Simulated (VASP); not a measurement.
# WS2 (w_r2.pb) in VASP: single point with PBEsol+D3(BJ)

Aim: the single point of WS2 (w_r2.pb) with PBEsol+D3(BJ).

All numbers are computed with VASP 6.6.1; they aren't measurements. Logs are shortened: lines on timing, memory, paths and dates and some standing lists are left out, and cuts for length are marked.

## (1) The cell of the first run

The cell holds a slab with vacuum, 3 atoms: a = 3.124 Å, b = 3.124 Å, c = 25.048 Å, α = 90.00°, β = 90.00°, γ = 120.00°.

## (2) Single point, PBEsol+D3(BJ)

Input file INCAR:

```
ALGO = Normal
DIPOL = 0.5 0.5 0.621
EDIFF = 1E-6
ENCUT = 400
GGA = PS
GGA_COMPAT = False
IDIPOL = 3
ISIF = 2
ISMEAR = 0
IVDW = 12
LASPH = True
LCHARG = False
LDIPOL = True
LREAL = False
LWAVE = False
NBANDS = 20
NELM = 120
NELMDL = -8
PREC = Accurate
SIGMA = 0.04
```

Input file KPOINTS:

```
k-points
0
Gamma
  12 12 1
```

Input file POSCAR:

```
WS2
1.0
    3.1238468293      0.0000000000      0.0000000000
   -1.5619234146      2.7053307117      0.0000000000
    0.0000000000      0.0000000000     25.0476862198
S W
2 1
Direct
    0.6666666667      0.3333333333      0.5562985234
    0.6666666667      0.3333333333      0.6848679769
    0.3333333333      0.6666666667      0.6223885367
```

Potentials or basis: VASP PAW PBE potentials, release 64 (S, W_sv).

Run with:

```sh
> cat potpaw_PBE.64/S/POTCAR potpaw_PBE.64/W_sv/POTCAR > POTCAR
> mpirun -np 1 vasp_std > vasp.out
```

OUTCAR:

```text
EDIFF = 1E-6
   ENCUT = 400
   GGA = PS
   ISIF = 2
   ISMEAR = 0
   IVDW = 12
   LASPH = True
   LREAL = False
   NELM = 120
   NELMDL = -8
   PREC = Accurate
 IVDW          = 12

 ion  position               nearest neighbor table
   1  0.667  0.333  0.556-   3 2.45   3 2.45   3 2.45
   2  0.667  0.333  0.685-   3 2.39   3 2.39   3 2.39
   3  0.333  0.667  0.622-   2 2.39   2 2.39   2 2.39   1 2.45   1 2.45   1 2.45

  LATTYP: Found a hexagonal cell.
 ALAT       =     3.1238468293
 C/A-ratio  =     8.0182184302

  Lattice vectors:

 A1 = (   3.1238468293,   0.0000000000,   0.0000000000)
 A2 = (  -1.5619234146,   2.7053307117,   0.0000000000)
 A3 = (   0.0000000000,   0.0000000000,  25.0476862198)

Analysis of symmetry for initial positions (statically):
=====================================================================
 Subroutine PRICEL returns:
 Original cell was already a primitive cell.

 Routine SETGRP: Setting up the symmetry group for a
 hexagonal supercell.

 Subroutine GETGRP returns: Found  6 space group operations
 (whereof  6 operations were pure point group operations)
 out of a pool of 24 trial point group operations.

The static configuration has the point symmetry C_3v.

Analysis of symmetry for dynamics (positions and initial velocities):
=====================================================================
 Subroutine PRICEL returns:
 Original cell was already a primitive cell.

 Routine SETGRP: Setting up the symmetry group for a
 hexagonal supercell.

 Subroutine GETGRP returns: Found  6 space group operations
 (whereof  6 operations were pure point group operations)
 out of a pool of 24 trial point group operations.

The dynamic configuration has the point symmetry C_3v.

 Subroutine INISYM returns: Found  6 space group operations
 (whereof  6 operations are pure point group operations),
 and found     1 'primitive' translations

----------------------------------------------------------------------------------------

                                     Primitive cell

  volume of cell :     211.6790

  direct lattice vectors                    reciprocal lattice vectors
     3.123846829  0.000000000  0.000000000     0.320118128  0.184820288  0.000000000
    -1.561923415  2.705330712  0.000000000     0.000000000  0.369640575  0.000000000
     0.000000000  0.000000000 25.047686220     0.000000000  0.000000000  0.039923847

  length of vectors
     3.123846829  3.123846829 25.047686220     0.369640575  0.369640575  0.039923847

  position of ions in fractional coordinates (direct lattice)
     0.666666667  0.333333333  0.556298523
     0.666666667  0.333333333  0.684867977
     0.333333333  0.666666667  0.622388537

  ion indices of the primitive-cell ions
   primitive index   ion index
                 1           1
                 2           2
                 3           3

----------------------------------------------------------------------------------------

 KPOINTS: k-points

Automatic generation of k-mesh.
 Grid dimensions read from file:
 generate k-points for:   12   12    1

 Generating k-lattice:

  Cartesian coordinates                     Fractional coordinates (reciprocal lattice)
     0.026676511  0.015401691  0.000000000     0.083333333 -0.000000000  0.000000000
     0.000000000  0.030803381  0.000000000     0.000000000  0.083333333  0.000000000
     0.000000000  0.000000000  0.039923847     0.000000000  0.000000000  1.000000000

  Length of vectors
     0.030803381  0.030803381  0.039923847

  Shift w.r.t. Gamma in fractional coordinates (k-lattice)
     0.000000000  0.000000000  0.000000000

 Subroutine IBZKPT returns following result:
 ===========================================

 Found     19 irreducible k-points:

 Following reciprocal coordinates:
            Coordinates               Weight
  0.000000  0.000000  0.000000      1.000000
  0.083333  0.000000  0.000000      6.000000
  0.166667  0.000000  0.000000      6.000000
  0.250000  0.000000  0.000000      6.000000
  0.333333  0.000000  0.000000      6.000000
  0.416667  0.000000  0.000000      6.000000
[... 11 lines left out ...]
  0.333333  0.250000  0.000000     12.000000
  0.333333  0.333333  0.000000      2.000000
   k-points           NKPTS =     19   k-points in BZ     NKDIM =     19   number of bands    NBANDS=     20
   number of dos      NEDOS =    301   number of ions     NIONS =      3
   total plane-waves  NPLWV =  67200
   dimension x,y,z NGX =    20 NGY =   20 NGZ =  168
   dimension x,y,z NGXF=    40 NGYF=   40 NGZF=  336
   ions per type =               2   1
   NGX,Y,Z   is equivalent  to a cutoff of  10.64, 10.64, 11.15 a.u.
   NGXF,Y,Z  is equivalent  to a cutoff of  21.29, 21.29, 22.30 a.u.
 SYSTEM =  unknown system
   PREC   = accura    normal or accurate (medium, high low for compatibility)
   ISTART =      0    job   : 0-new  1-cont  2-samecut
   ICHARG =      2    charge: 1-file 2-atom 10-const
   ISPIN  =      1    spin polarized calculation?
   LNONCOLLINEAR =      F non collinear calculations
   LSORBIT =      F    spin-orbit coupling
   LASPH  =      T    aspherical Exc in radial PAW
   ENCUT  =  400.0 eV  29.40 Ry    5.42 a.u.   5.09  5.09 40.85*2*pi/ulx,y,z
   NELM   =    120;   NELMIN=  2; NELMDL= -8     # of ELM steps
   EDIFF  = 0.1E-05   stopping-criterion for ELM
   LREAL  =      F    real-space projection
   EDIFFG = 0.1E-04   stopping-criterion for IOM
   NSW    =      0    number of steps for IOM
   IBRION =     -1    ionic relax: 0-MD 1-quasi-New 2-CG
   NFREE  =      0    steps in history (QN), initial steepest desc. (CG)
   ISIF   =      2    stress and relaxation
   ISYM   =      2    0-nonsym 1-usesym 2-fastsym
   POTIM  = 0.5000    time-step for ionic-motion
   TEBEG  =    0.0;   TEEND  =   0.0 temperature during run
   PSTRESS=    0.0 pullay stress
   NELECT =      26.0000    total number of electrons
   NUPDOWN=      -1.0000    fix difference up-down
   EMIN   =  10.00;   EMAX   =-10.00  energy-range for DOS
   EFERMI =   0.00;   METHOD = LEGACY
   ISMEAR =     0;   SIGMA  =   0.04  broadening in eV -4-tet -1-fermi 0-gaus
   EFERMI_NEDOS =   21; number of points for ismear=-14 and -15
   IALGO  =     38    algorithm
   IMIX   =      4    mixing-type and parameters
     AMIX     =   0.40;   BMIX     =  1.00
     AMIX_MAG =   1.60;   BMIX_MAG =  1.00
  volume/ion in A,a.u.               =      70.56       476.16
  Fermi-wavevector in a.u.,A,eV,Ry     =   0.813779  1.537820  9.010281  0.662237
  Thomas-Fermi vector in A             =   1.923567
   LORBIT       =      0    0 simple, 1 ext, 2 COOP (PROOUT), +10 PAW based schemes
   GGA     = PS    functional components
   LHFCALC =     F    Hartree Fock is set to
   AEXX    =    0.0000 exact exchange contribution
   IVDW    =    12    specifies the selected vdW correction
   LEPSILON=     F    determine dielectric tensor
   LRPA    =     F    only Hartree local field effects (RPA)
 non-spin polarized calculation
 Gauss-broadening in eV      SIGMA  =   0.04
  energy-cutoff  :      400.00
  volume of cell :      211.68
 maximum number of plane-waves:      3875
   NGX = 11   NGY = 11   NGZ = 81

 dipolmoment           0.000000      0.000000     -0.003411 electrons x Angstroem

 number of electron      26.0000002 magnetization

 dipolmoment           0.000000      0.000000      0.001822 electrons x Angstroem

 Free energy of the ion-electron system (eV)
  ---------------------------------------------------
  ext. energy  EPLUGINS =         0.00000000
  ---------------------------------------------------
  free energy    TOTEN  =       -25.18695337 eV

  energy without entropy =      -25.18695337  energy(sigma->0) =      -25.18695337

 E-fermi :  -2.1115     XC(G=0):  -3.1754

 val. band max:       -2.5194632793   @ k =   0.3333   0.3333   0.0000
 cond. band min:      -0.6944162815   @ k =   0.1667   0.1667   0.0000
 fundamental gap:      1.8250469978
 Fermi energy:        -2.1114899253

 k-point     1 :       0.0000    0.0000    0.0000
  band No.  band energies     occupation
      1     -76.4535      2.00000
      2     -40.7319      2.00000
      3     -40.5032      2.00000
      4     -40.5032      2.00000
      5     -17.3634      2.00000
      6     -15.8066      2.00000
[... 12 lines left out ...]
     19       2.8288      0.00000
     20       3.1495      0.00000

 k-point     2 :       0.0833    0.0000    0.0000
  band No.  band energies     occupation
      1     -76.4520      2.00000
      2     -40.7270      2.00000
      3     -40.5307      2.00000
      4     -40.5095      2.00000
      5     -17.2412      2.00000
      6     -15.7555      2.00000
[... 12 lines left out ...]
     19       2.9756      0.00000
     20       3.3879      0.00000

 k-point     3 :       0.1667    0.0000    0.0000
  band No.  band energies     occupation
      1     -76.4480      2.00000
      2     -40.7136      2.00000
      3     -40.6053      2.00000
      4     -40.5269      2.00000
      5     -16.8925      2.00000
      6     -15.6097      2.00000
[... 12 lines left out ...]
     19       3.3961      0.00000
     20       3.8506      0.00000

 k-point     4 :       0.2500    0.0000    0.0000
  band No.  band energies     occupation
      1     -76.4426      2.00000
      2     -40.7064      2.00000
      3     -40.6944      2.00000
      4     -40.5506      2.00000
      5     -16.3716      2.00000
      6     -15.3922      2.00000
[... 314 lines left out ...]
 k-point    18 :       0.3333    0.2500    0.0000
  band No.  band energies     occupation
      1     -76.4297      2.00000
      2     -40.8328      2.00000
      3     -40.7143      2.00000
      4     -40.6512      2.00000
      5     -14.8801      2.00000
      6     -14.6351      2.00000
[... 12 lines left out ...]
     19       5.2791      0.00000
     20       6.6317      0.00000

 k-point    19 :       0.3333    0.3333    0.0000
  band No.  band energies     occupation
      1     -76.4289      2.00000
      2     -40.7995      2.00000
      3     -40.7644      2.00000
      4     -40.6487      2.00000
      5     -14.8023      2.00000
      6     -14.5543      2.00000
[... 12 lines left out ...]
     19       4.7403      0.00000
     20       6.8157      0.00000

------------------------ aborting loop because EDIFF is reached ----------------------------------------

 vacuum level on the upper side and lower side of the slab       (xc-potential included)         0.011        -0.027

 Edisp (eV)   -0.75273

 E8    (eV) :    -0.5074

  FORCE on cell =-STRESS in cart. coord.  units (eV):
  Direction    XX          YY          ZZ          XY          YZ          ZX
  --------------------------------------------------------------------------------------
  -------------------------------------------------------------------------------------
  Total      -0.74676    -0.74676    -2.29508    -0.00000    -0.00000     0.00000
  in kB      -5.65219    -5.65219   -17.37120    -0.00000    -0.00000     0.00000
  external pressure =       -9.56 kB  Pullay stress =        0.00 kB

 VOLUME and BASIS-vectors are now :
 -----------------------------------------------------------------------------
  energy-cutoff  :      400.00
  volume of cell :      211.68
      direct lattice vectors                 reciprocal lattice vectors
     3.123846829  0.000000000  0.000000000     0.320118128  0.184820288  0.000000000
    -1.561923415  2.705330712  0.000000000     0.000000000  0.369640575  0.000000000
     0.000000000  0.000000000 25.047686220     0.000000000  0.000000000  0.039923847

 POSITION                                       TOTAL-FORCE (eV/Angst)
 -----------------------------------------------------------------------------------
      1.56192      0.90178     13.93399         0.000000     -0.000000      1.393538
      1.56192      0.90178     17.15436        -0.000000      0.000000      0.025100
     -0.00000      1.80355     15.58939         0.000000     -0.000000     -1.418638
 -----------------------------------------------------------------------------------
    total drift:                                0.000001     -0.000000      0.000276

  FREE ENERGIE OF THE ION-ELECTRON SYSTEM (eV)
  ---------------------------------------------------
  free  energy   TOTEN  =       -25.9396879025 eV

  energy  without entropy=      -25.9396879025  energy(sigma->0) =      -25.93968790

 vacuum level on the upper side and lower side of the slab         3.129         3.090
```

Run time: 46 s. Hardware: 1 thread of Intel Xeon 6975P-C (Granite Rapids), shared host; peak memory 0.25 GiB.

Results:

- Free energy: -25.9397 eV
- Largest force: 1.419 eV/Å
- Band gap on the k mesh: 1.83 eV, indirect (least direct gap 2.14 eV)
- Dispersion energy per atom: -0.251 eV

Forces in eV/Å, atoms in the order of the input:
```
S    0.000  0.000  1.394
S    0.000  0.000  0.025
W    0.000  0.000 -1.419
```

Levels at points of the mesh, in eV from the valence-band top:
```tsv
k point	band 10	band 11	band 12	band 13	band 14	band 15	band 16	band 17
(0.00, 0.00, 0.00)	-2.40	-1.33	-1.33	-0.35	2.90	2.90	3.20	3.20
(0.50, 0.00, 0.00)	-3.28	-2.36	-1.02	-1.00	3.13	3.37	3.99	4.71
```

Caveat: the PAW data sets were made with another functional, which shifts forces and pressure a little; spin-orbit coupling is left out, which moves the levels of the heavy elements.
